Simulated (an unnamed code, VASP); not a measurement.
**Zn: VASP beside the unnamed code**

```
Zn
1.0
     1.36484    0.78799    2.19154
    -1.36484    0.78799    2.19154
     0.00000   -1.57598    2.19154
Zn
1
Direct
  0.00000 0.00000 0.00000
```

Alike in both runs: functional PBEsol; k mesh 24 × 24 × 24; occupations gaussian, width 0.1 eV; no spin polarisation.

The unnamed code relaxed the structure, and its values are those at the end. VASP's run is a single point on that final structure, the one shown.

|  | VASP | unnamed code |
| --- | --- | --- |
| version | VASP 6.6.1 | unnamed code |
| potentials or method | VASP PAW PBE potentials, release 64 (Zn), cutoff 520 eV | scalar-relativistic, plane waves, PAW |
| valence electrons in the cell | 12 | 12 |

```tsv
	VASP	unnamed code	unnamed code less VASP
gap on the k mesh at the Fermi level (eV)	none	none	-
pressure (GPa)	0.5	0.0	-0.49
```

VASP's potentials were made for PBE, not for PBEsol. A gap of «none» marks a metal or a gap that the smearing closes.
